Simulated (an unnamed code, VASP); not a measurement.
**AsS5 in VASP and in the unnamed code**

The input INCAR:

```
SYSTEM = AsS5
ALGO     = Normal         ! electronic algorithm
EDIFF    = 1E-6           ! SCF threshold, eV
EDIFFG   = -0.04          ! ionic threshold
ENCUT    = 600            ! plane-wave cutoff, eV
GGA      = PE             ! functional
IBRION   = 2              ! ionic algorithm
ISIF     = 3              ! what is computed and relaxed
ISMEAR   = 0              ! smearing method
LASPH    = .True.         ! aspherical terms in the spheres
LCHARG   = .False.        ! write CHGCAR
LREAL    = .False.        ! projectors in reciprocal space
LWAVE    = .False.        ! write WAVECAR
NELM     = 80             ! most SCF steps
NSW      = 90             ! ionic steps
PREC     = Accurate       ! precision mode
SIGMA    = 0.1            ! smearing width, eV
```

Contents of KPOINTS:

```
k-points
0
Gamma
  6 6 4
  0 0 0
```

File POSCAR:

```
AsS5
1.0
    5.2876301865      0.0000000000      0.0000000000
   -2.6438150932      4.5792220673      0.0000000000
    0.0000000000      0.0000000000      4.4769374266
As S
1 5
Direct
    0.0000000000      0.0000000000      0.0000000000
    0.0000000000      0.7313185078      0.5000000000
    0.7313185078      0.0000000000      0.5000000000
    0.2686814922      0.2686814922      0.5000000000
    0.6666666667      0.3333333333      0.0000000000
    0.3333333333      0.6666666667      0.0000000000
```

Input for the unnamed code:

```yaml
crystal:
  lattice:
    - [5.2876301865, 0.0, 0.0]
    - [-2.6438150932, 4.5792220673, 0.0]
    - [0.0, 0.0, 4.4769374266]
  atoms:
    - { symbol: As, position: [0.0, 0.0, 0.0] }
    - { symbol: S, position: [0.0, 0.7313185078, 0.5] }
    - { symbol: S, position: [0.7313185078, 0.0, 0.5] }
    - { symbol: S, position: [0.2686814922, 0.2686814922, 0.5] }
    - { symbol: S, position: [0.6666666667, 0.3333333333, 0.0] }
    - { symbol: S, position: [0.3333333333, 0.6666666667, 0.0] }
basis:
  ecutwfc: 420
kpoints:
  mp_grid: { grid: [6, 6, 4] }
hamiltonian:
  xc: pbe
scf:
  occupations: { method: gaussian, width: 0.1 }
  lower_state_search: "off"
output:
  forces: true
  stress: true
  eigenvalues: true
relax:
  adjacent_minimum: "off"
  f_tol: 0.04
  max_steps: 70
  cell: { stress_tol: 0.4 }
```

Change from the starting cell: species swapped into the Mg5Zn type (P-62m, No. 189).

Alike in both runs: task relaxation of cell and atoms; functional PBE; k mesh 6 × 6 × 4; occupations gaussian, width 0.1 eV; no spin polarisation.

|  | VASP | unnamed code |
| --- | --- | --- |
| version | VASP 6.6.1 | unnamed code |
| potentials or method | VASP PAW PBE potentials, release 64 (As, S), cutoff 600 eV | scalar-relativistic, plane waves, PAW |
| valence electrons in the cell | 35 | 45 |

|  | VASP | unnamed code | unnamed code less VASP |
| --- | --- | --- | --- |
| gap on the k mesh at the Fermi level, each at its own relaxed structure (eV) | none | none | - |
| relaxed volume (Å³/atom) | 21.87 | 22.26 | +0.385 |
| relaxed length of the cell vector where the two differ most in proportion (Å) | 6.953 | 7.099 | +0.1467 |

A gap of «none» marks a metal or a gap that the smearing closes. VASP's potentials hold 35 valence electrons a cell and the unnamed code's 45, so a difference there can come from the potentials and not from the codes.

Noted on VASP's run: the volume moved by over 15 %.

Time and hardware:

- unnamed code: 102 s of wall time on 1 thread of an Intel Xeon at 2.7 GHz, started by `dft run input.yaml --threads 1 --pin off --max-ram 2560MiB --backend cpu --events-out ev --progress --plain --runs-dir out`.

Each run was timed once on a host shared with other jobs, which can slow it. The unnamed code's time covers its whole relaxation, of 17 steps. The unnamed code was a development build.
